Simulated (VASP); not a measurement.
# BAs (F-43m) in VASP: a series of runs

The runs below take BAs through single point, with r2SCAN+D3(BJ), PBE+D3(BJ).

All numbers are computed with VASP 6.6.1; they aren't measurements. Logs are shortened: lines on timing, memory, paths and dates and some standing lists are left out, and cuts for length are marked.

### Step 1. The cell of the first run

It takes space group F-43m (No. 216, cubic). Conventional cell: a = 4.737 Å, b = 4.737 Å, c = 4.737 Å, α = 90.00°, β = 90.00°, γ = 90.00°. Within 2.7 Å of B (site symmetry -43m) lie 4 As at 2.05 Å. As (site symmetry -43m) has 4 B at 2.05 Å within 2.7 Å.

### Step 2. Single point, r2SCAN+D3(BJ) (13.29 Å³/atom)

The input, POSCAR:

```
BAs
1.0
    0.0000000000      2.3686623844      2.3686623844
    2.3686623844      0.0000000000      2.3686623844
    2.3686623844      2.3686623844      0.0000000000
B As
1 1
Direct
    0.0000000000      0.0000000000      0.0000000000
    0.7500000000      0.7500000000      0.7500000000
```

The input, INCAR.step1:

```
SYSTEM = BAs
ALGO = Normal ; EDIFF = 1E-5
ENCUT = 550 ; GGA = PE
GGA_COMPAT = .False. ; ISMEAR = 0
LASPH = .True. ; LCHARG = .False.
LREAL = .False. ; LWAVE = .True.
NBANDS = 11 ; NELM = 120
PREC = Accurate ; SIGMA = 0.05
```

The input, INCAR.step2:

```
SYSTEM = BAs
ALGO = Normal ; EDIFF = 1E-6
ENCUT = 550 ; GGA_COMPAT = .False.
ISIF = 2 ; ISMEAR = 0
ISTART = 1 ; IVDW = 12
LASPH = .True. ; LCHARG = .False.
LMIXTAU = .True. ; LREAL = .False.
LWAVE = .False. ; METAGGA = R2SCAN
NBANDS = 11 ; NELM = 120
PREC = Accurate ; SIGMA = 0.05
VDW_A1 = 0.49484001 ; VDW_A2 = 5.73083694
VDW_S6 = 1.0 ; VDW_S8 = 0.78981345
```

The input, KPOINTS:

```
k-points
0
Gamma
  8 8 8
  0 0 0
```

Potentials or basis: VASP PAW PBE potentials, release 64 (B, As).

Run with:

```sh
$ cat potpaw_PBE.64/B/POTCAR potpaw_PBE.64/As/POTCAR > POTCAR
$ cp INCAR.step1 INCAR
$ mpirun -np 1 vasp_std > vasp.out
$ cp INCAR.step2 INCAR
$ mpirun -np 1 vasp_std > vasp.out
```

OUTCAR:

```text
SYSTEM = BAs
   EDIFF = 1E-6
   ENCUT = 550
   ISIF = 2
   ISMEAR = 0
   ISTART = 1
   IVDW = 12
   LASPH = .True.
   LREAL = .False.
   METAGGA = R2SCAN
   NELM = 120
   PREC = Accurate
 IVDW          = 12

 ion  position               nearest neighbor table
   1  0.000  0.000  0.000-   2 2.05   2 2.05   2 2.05   2 2.05
   2  0.750  0.750  0.750-   1 2.05   1 2.05   1 2.05   1 2.05

  LATTYP: Found a face centered cubic cell.
 ALAT       =     4.7373247688

  Lattice vectors:

 A1 = (   0.0000000000,   2.3686623844,   2.3686623844)
 A2 = (   2.3686623844,   0.0000000000,   2.3686623844)
 A3 = (   2.3686623844,   2.3686623844,   0.0000000000)

Analysis of symmetry for initial positions (statically):
=====================================================================
 Subroutine PRICEL returns:
 Original cell was already a primitive cell.

 Routine SETGRP: Setting up the symmetry group for a
 face centered cubic supercell.

 Subroutine GETGRP returns: Found 24 space group operations
 (whereof 24 operations were pure point group operations)
 out of a pool of 48 trial point group operations.

The static configuration has the point symmetry T_d .

Analysis of symmetry for dynamics (positions and initial velocities):
=====================================================================
 Subroutine PRICEL returns:
 Original cell was already a primitive cell.

 Routine SETGRP: Setting up the symmetry group for a
 face centered cubic supercell.

 Subroutine GETGRP returns: Found 24 space group operations
 (whereof 24 operations were pure point group operations)
 out of a pool of 48 trial point group operations.

The dynamic configuration has the point symmetry T_d .

 Subroutine INISYM returns: Found 24 space group operations
 (whereof 24 operations are pure point group operations),
 and found     1 'primitive' translations

----------------------------------------------------------------------------------------

                                     Primitive cell

  volume of cell :      26.5791

  direct lattice vectors                    reciprocal lattice vectors
     0.000000000  2.368662384  2.368662384    -0.211089602  0.211089602  0.211089602
     2.368662384  0.000000000  2.368662384     0.211089602 -0.211089602  0.211089602
     2.368662384  2.368662384  0.000000000     0.211089602  0.211089602 -0.211089602

  length of vectors
     3.349794469  3.349794469  3.349794469     0.365617916  0.365617916  0.365617916

  position of ions in fractional coordinates (direct lattice)
     0.000000000  0.000000000  0.000000000
     0.750000000  0.750000000  0.750000000

  ion indices of the primitive-cell ions
   primitive index   ion index
                 1           1
[... 86 lines left out ...]
   EMIN   =  10.00;   EMAX   =-10.00  energy-range for DOS
   EFERMI =   0.00;   METHOD = LEGACY
   ISMEAR =     0;   SIGMA  =   0.05  broadening in eV -4-tet -1-fermi 0-gaus
   EFERMI_NEDOS =   21; number of points for ismear=-14 and -15
   IALGO  =     38    algorithm
   IMIX   =      4    mixing-type and parameters
     AMIX     =   0.40;   BMIX     =  1.00
     AMIX_MAG =   1.60;   BMIX_MAG =  1.00
  volume/ion in A,a.u.               =      13.29        89.68
  Fermi-wavevector in a.u.,A,eV,Ry     =   1.097131  2.073276 16.377273  1.203696
  Thomas-Fermi vector in A             =   2.233485
   LORBIT       =      0    0 simple, 1 ext, 2 COOP (PROOUT), +10 PAW based schemes
   METAGGA = R2SCAN    functional components
   LHFCALC =     F    Hartree Fock is set to
   AEXX    =    0.0000 exact exchange contribution
   IVDW    =    12    specifies the selected vdW correction
   LEPSILON=     F    determine dielectric tensor
   LRPA    =     F    only Hartree local field effects (RPA)
 non-spin polarized calculation
 Gauss-broadening in eV      SIGMA  =   0.05
  energy-cutoff  :      550.00
  volume of cell :       26.58
 maximum number of plane-waves:       791
 NGX is ok and might be reduce to    28

 number of electron       8.0000000 magnetization

 Free energy of the ion-electron system (eV)
  ---------------------------------------------------
  ext. energy  EPLUGINS =         0.00000000
  ---------------------------------------------------
  free energy    TOTEN  =       -22.24244236 eV

  energy without entropy =      -22.24244236  energy(sigma->0) =      -22.24244236

 E-fermi :   6.5312     XC(G=0): -11.2467

 val. band max:        6.3073773022   @ k =   0.0000   0.0000   0.0000
 cond. band min:       7.6628729418   @ k =   0.3750   0.3750   0.0000
 fundamental gap:      1.3554956396
 Fermi energy:         6.5312292126

 k-point     1 :       0.0000    0.0000    0.0000
  band No.  band energies     occupation
      1     -10.0917      2.00000
      2       6.3074      2.00000
      3       6.3074      2.00000
      4       6.3074      2.00000
      5       9.7813      0.00000
      6       9.7813      0.00000
      7       9.7813      0.00000
      8      11.7973      0.00000
      9      16.8245      0.00000
     10      19.8463      0.00000
     11      19.8463      0.00000
[... 309 lines left out ...]
 k-point    24 :      -0.3750    0.2500    0.1250
  band No.  band energies     occupation
      1      -6.3422      2.00000
      2      -2.6061      2.00000
      3       1.4132      2.00000
      4       2.9778      2.00000
      5      10.6738      0.00000
      6      11.4462      0.00000
      7      14.4395      0.00000
      8      16.0976      0.00000
      9      17.3612      0.00000
     10      21.4765      0.00000
     11      22.6458      0.00000

 [... further k-points ...]

------------------------ aborting loop because EDIFF is reached ----------------------------------------

 Edisp (eV)   -0.31537

 E8    (eV) :    -0.0952

  FORCE on cell =-STRESS in cart. coord.  units (eV):
  Direction    XX          YY          ZZ          XY          YZ          ZX
  --------------------------------------------------------------------------------------
  -------------------------------------------------------------------------------------
  Total       0.46362     0.46362     0.46362    -0.00000    -0.00000     0.00000
  in kB      27.94688    27.94688    27.94688    -0.00000    -0.00000     0.00000
  external pressure =       27.95 kB  Pullay stress =        0.00 kB

 VOLUME and BASIS-vectors are now :
 -----------------------------------------------------------------------------
  energy-cutoff  :      550.00
  volume of cell :       26.58
      direct lattice vectors                 reciprocal lattice vectors
     0.000000000  2.368662384  2.368662384    -0.211089602  0.211089602  0.211089602
     2.368662384  0.000000000  2.368662384     0.211089602 -0.211089602  0.211089602
     2.368662384  2.368662384  0.000000000     0.211089602  0.211089602 -0.211089602

 POSITION                                       TOTAL-FORCE (eV/Angst)
 -----------------------------------------------------------------------------------
      0.00000      0.00000      0.00000        -0.000000      0.000000     -0.000000
      3.55299      3.55299      3.55299         0.000000     -0.000000      0.000000
 -----------------------------------------------------------------------------------
    total drift:                                0.000000      0.000000      0.000000

  FREE ENERGIE OF THE ION-ELECTRON SYSTEM (eV)
  ---------------------------------------------------
  free  energy   TOTEN  =       -22.5578103433 eV

  energy  without entropy=      -22.5578103433  energy(sigma->0) =      -22.55781034
```

OUTCAR.step1:

```text
SYSTEM = BAs
   EDIFF = 1E-5
   ENCUT = 550
   GGA = PE
   ISMEAR = 0
   LASPH = .True.
   LREAL = .False.
[... 557 lines left out ...]
      0.00000      0.00000      0.00000        -0.000000     -0.000000      0.000000
      3.55299      3.55299      3.55299         0.000000      0.000000     -0.000000
 -----------------------------------------------------------------------------------
    total drift:                                0.000000      0.000000      0.000000

  FREE ENERGIE OF THE ION-ELECTRON SYSTEM (eV)
  ---------------------------------------------------
  free  energy   TOTEN  =       -11.3821413941 eV

  energy  without entropy=      -11.3821413941  energy(sigma->0) =      -11.38214139
```

OSZICAR.step1:

```text
N       E                     dE             d eps       ncg     rms          rms(c)
DAV:   1     0.146357553052E+02    0.14636E+02   -0.40317E+03   646   0.681E+02
DAV:   2    -0.113128234319E+02   -0.25949E+02   -0.25108E+02   882   0.114E+02
DAV:   3    -0.120701553233E+02   -0.75733E+00   -0.75565E+00   793   0.174E+01
DAV:   4    -0.120722301514E+02   -0.20748E-02   -0.20748E-02   695   0.102E+00
DAV:   5    -0.120722330511E+02   -0.28997E-05   -0.28995E-05   775   0.418E-02    0.512E+00
DAV:   6    -0.114548203223E+02    0.61741E+00   -0.16559E+00   680   0.532E+00    0.248E+00
DAV:   7    -0.113888363044E+02    0.65984E-01   -0.21424E-01   740   0.227E+00    0.101E+00
DAV:   8    -0.113816790083E+02    0.71573E-02   -0.20980E-02   707   0.831E-01    0.101E-01
DAV:   9    -0.113819811999E+02   -0.30219E-03   -0.76354E-04   725   0.162E-01    0.616E-02
DAV:  10    -0.113821356930E+02   -0.15449E-03   -0.19071E-04   676   0.847E-02    0.125E-02
DAV:  11    -0.113821413941E+02   -0.57011E-05   -0.51493E-06   717   0.154E-02
   1 F= -.11382141E+02 E0= -.11382141E+02  d E =-.904518E-12
```

Wall time 96 s (1 thread of Intel Xeon (Emerald Rapids), shared host); peak memory 0.17 GiB.

Results:

```yaml
Free_energy: -22.5578 eV
Pressure: 2.8 GPa
Band_gap_on_the_k_mesh: 1.36 eV (least direct gap 3.47 eV)
Dispersion_energy_per_atom: -0.158 eV
```

Levels at points of the mesh, in eV from the valence-band top:
```
           k point  band 1  band 2  band 3  band 4  band 5  band 6  band 7  band 8  band 9
(0.00, 0.00, 0.00)  -16.40    0.00    0.00    0.00    3.47    3.47    3.47    5.49   10.52
(0.50, 0.00, 0.00)  -13.28   -9.44   -1.98   -1.98    3.13    5.08    5.08    9.63   13.85
(0.50, 0.50, 0.00)  -11.80   -9.21   -4.42   -4.42    1.58    1.67   12.41   12.41   14.13
```

Caveat: three body term missing; the PAW data sets were made with another functional, which shifts forces and pressure a little. r2SCAN opens gaps a little over a GGA but as a rule still falls short of measured ones.

### Step 3. Single point, r2SCAN+D3(BJ) (13.56 Å³/atom)

This run uses another cell than the first one, of 13.56 Å³/atom.

The input, POSCAR:

```
BAs
1.0
    0.0000000000      2.3846673455      2.3846673455
    2.3846673455      0.0000000000      2.3846673455
    2.3846673455      2.3846673455      0.0000000000
B As
1 1
Direct
    0.0000000000      0.0000000000      0.0000000000
    0.7500000000      0.7500000000      0.7500000000
```

The input, INCAR.step1:

```
  ALGO = Normal
  EDIFF = 1E-5
  ENCUT = 550
  GGA = PE
  GGA_COMPAT = F
  ISMEAR = 0
  LASPH = T
  LCHARG = F
  LREAL = F
  LWAVE = T
  NBANDS = 11
  NELM = 120
  PREC = Accurate
  SIGMA = 0.05
```

The input, INCAR.step2:

```
  ALGO = Normal
  EDIFF = 1E-6
  ENCUT = 550
  GGA_COMPAT = F
  ISIF = 2
  ISMEAR = 0
  ISTART = 1
  IVDW = 12
  LASPH = T
  LCHARG = F
  LMIXTAU = T
  LREAL = F
  LWAVE = F
  METAGGA = R2SCAN
  NBANDS = 11
  NELM = 120
  PREC = Accurate
  SIGMA = 0.05
  VDW_A1 = 0.49484001
  VDW_A2 = 5.73083694
  VDW_S6 = 1.0
  VDW_S8 = 0.78981345
```

The input, KPOINTS:

```
k-points
0
Gamma
  8 8 8
```

Potentials or basis: VASP PAW PBE potentials, release 64 (B, As).

Run with:

```sh
$ cat potpaw_PBE.64/B/POTCAR potpaw_PBE.64/As/POTCAR > POTCAR
$ cp INCAR.step1 INCAR
$ mpirun -np 1 vasp_std > vasp.out
$ cp INCAR.step2 INCAR
$ mpirun -np 1 vasp_std > vasp.out
```

It took 40 s on 1 thread of Intel Xeon 8481C, shared host; peak memory 0.18 GiB.

Results (log left out):

* Free energy: -22.5622 eV
* Pressure: -0.3 GPa
* Band gap on the k mesh: 1.38 eV (least direct gap 3.45 eV)
* Dispersion energy per atom: -0.155 eV

Levels at points of the mesh, in eV from the valence-band top:
```csv
k point,band 1,band 2,band 3,band 4,band 5,band 6,band 7,band 8
"(0.00, 0.00, 0.00)",-16.20,0.00,0.00,0.00,3.45,3.45,3.45,5.22
"(0.50, 0.00, 0.00)",-13.16,-9.28,-1.95,-1.95,3.00,5.06,5.06,9.59
"(0.50, 0.50, 0.00)",-11.72,-9.09,-4.33,-4.33,1.61,1.69,12.21,12.21
```

Caveat: three body term missing; the PAW data sets were made with another functional, which shifts forces and pressure a little.

### Step 4. Single point, PBE+D3(BJ) (14.11 Å³/atom)

This run uses another cell than the first one, of 14.11 Å³/atom.

The input, INCAR:

```
SYSTEM = BAs
PREC     = Accurate       ! precision mode
ENCUT    = 500            ! plane-wave cutoff, eV
EDIFF    = 1E-6           ! SCF threshold, eV
ISMEAR   = 0              ! smearing method
SIGMA    = 0.05           ! smearing width, eV
LREAL    = .False.        ! projectors in reciprocal space
LASPH    = .True.         ! aspherical terms in the spheres
NELM     = 120            ! most SCF steps
ALGO     = Normal         ! electronic algorithm
ISIF     = 2              ! what is computed and relaxed
LWAVE    = .False.        ! write WAVECAR
LCHARG   = .False.        ! write CHGCAR
GGA      = PE             ! functional
IVDW     = 12             ! dispersion correction
NBANDS   = 11             ! bands
GGA_COMPAT= .False.
```

The input, KPOINTS:

```
Automatic mesh
0
Gamma
  8 8 8
  0 0 0
```

The input, POSCAR:

```
BAs
1.0
    0.0000000000      2.4165365115      2.4165365115
    2.4165365115      0.0000000000      2.4165365115
    2.4165365115      2.4165365115      0.0000000000
B As
1 1
Direct
    0.0000000000      0.0000000000      0.0000000000
    0.7500000000      0.7500000000      0.7500000000
```

Run with:

```sh
$ cat potpaw_PBE.64/B/POTCAR potpaw_PBE.64/As/POTCAR > POTCAR
$ mpirun -np 1 vasp_std > vasp.out
```

It took 7.2 s on 1 thread of Intel Xeon 8481C, shared host; peak memory 0.17 GiB.

The run converged. Its results:

```yaml
Free_energy: -12.0473 eV
Pressure: -4.9 GPa
Band_gap_on_the_k_mesh: 1.22 eV (least direct gap 3.23 eV)
Dispersion_energy_per_atom: -0.319 eV
```

Levels at points of the mesh, in eV from the valence-band top:
| k point | band 1 | band 2 | band 3 | band 4 | band 5 | band 6 | band 7 | band 8 |
| --- | --- | --- | --- | --- | --- | --- | --- | --- |
| (0.00, 0.00, 0.00) | -15.09 | 0.00 | 0.00 | 0.00 | 3.23 | 3.23 | 3.23 | 4.25 |
| (0.50, 0.00, 0.00) | -12.34 | -8.54 | -1.76 | -1.76 | 2.49 | 4.74 | 4.74 | 8.79 |
| (0.50, 0.50, 0.00) | -11.08 | -8.34 | -3.94 | -3.94 | 1.47 | 1.47 | 11.03 | 11.03 |

Caveat: three body term missing; the cell stands under tension.

### Step 5. Single point, r2SCAN+D3(BJ)

This run uses another cell than the first one, of 13.63 Å³/atom.

The input, POSCAR:

```
BAs
1.0
    0.0000000000      2.3885011289      2.3885011289
    2.3885011289      0.0000000000      2.3885011289
    2.3885011289      2.3885011289      0.0000000000
B As
1 1
Direct
    0.0000000000      0.0000000000      0.0000000000
    0.7500000000      0.7500000000      0.7500000000
```

The input, INCAR.step1:

```
SYSTEM = BAs
PREC = Accurate ; ENCUT = 550
ISMEAR = 0 ; SIGMA = 0.05
LREAL = .FALSE. ; LASPH = .TRUE.
NELM = 120 ; NBANDS = 11
GGA = PE ; ALGO = Normal
EDIFF = 1E-5 ; LWAVE = .TRUE.
LCHARG = .FALSE. ; GGA_COMPAT = .FALSE.
```

The input, INCAR.step2:

```
SYSTEM = BAs
PREC = Accurate ; ENCUT = 550
EDIFF = 1E-6 ; ISMEAR = 0
SIGMA = 0.05 ; LREAL = .FALSE.
LASPH = .TRUE. ; NELM = 120
ALGO = Normal ; ISIF = 2
LWAVE = .FALSE. ; LCHARG = .FALSE.
METAGGA = R2SCAN ; LMIXTAU = .TRUE.
IVDW = 12 ; VDW_S6 = 1.0
VDW_S8 = 0.78981345 ; VDW_A1 = 0.49484001
VDW_A2 = 5.73083694 ; NBANDS = 11
ISTART = 1 ; GGA_COMPAT = .FALSE.
```

The input, KPOINTS:

```
Automatic mesh
0
G
  8 8 8
  0 0 0
```

Run with:

```sh
$ cat potpaw_PBE.64/B/POTCAR potpaw_PBE.64/As/POTCAR > POTCAR
$ cp INCAR.step1 INCAR
$ mpirun -np 1 vasp_std > vasp.out
$ cp INCAR.step2 INCAR
$ mpirun -np 1 vasp_std > vasp.out
```

Wall time 68 s (1 thread of Intel Xeon 8481C, shared host); peak memory 0.18 GiB.

It converged, with:

| Property | Result |
| --- | --- |
| Free energy | -22.5617 eV |
| Pressure | -0.9 GPa |
| Band gap on the k mesh | 1.38 eV (least direct gap 3.45 eV) |
| Dispersion energy per atom | -0.154 eV |

Levels at points of the mesh, in eV from the valence-band top:
```tsv
k point	band 2	band 3	band 4	band 5	band 6	band 7
(0.00, 0.00, 0.00)	0.00	0.00	0.00	3.45	3.45	3.45
(0.50, 0.00, 0.00)	-9.24	-1.94	-1.94	2.97	5.06	5.06
(0.50, 0.50, 0.00)	-9.06	-4.31	-4.31	1.61	1.69	12.16
```

Caveat: three body term missing; the PAW data sets were made with another functional, which shifts forces and pressure a little. r2SCAN opens gaps a little over a GGA but as a rule still falls short of measured ones.

### Step 6. Summary

| level | cell | cutoff (eV) | gap on the mesh (eV) | pressure (GPa) |
| --- | --- | --- | --- | --- |
| r2SCAN+D3(BJ) | a = 3.350 Å, angles 60.0°, 2 atoms | 550 | 1.36 | 2.8 |
| r2SCAN+D3(BJ) | a = 3.372 Å, angles 60.0°, 2 atoms | 550 | 1.38 | -0.3 |
| PBE+D3(BJ) | a = 3.417 Å, angles 60.0°, 2 atoms | 500 | 1.22 | -4.9 |
| r2SCAN+D3(BJ) | a = 3.378 Å, angles 60.0°, 2 atoms | 550 | 1.38 | -0.9 |

Alike in all rows: task single point; potentials or basis VASP PAW PBE potentials, release 64 (B, As); no spin polarisation; k mesh 8 × 8 × 8; smearing gaussian 0.05 eV.

Caveats: three body term missing; the PAW data sets were made with another functional, which shifts forces and pressure a little (at least some runs); the cell stands under tension (at least some runs).

Total energies depend on the potentials used, so only differences within one code and one set of settings carry meaning.
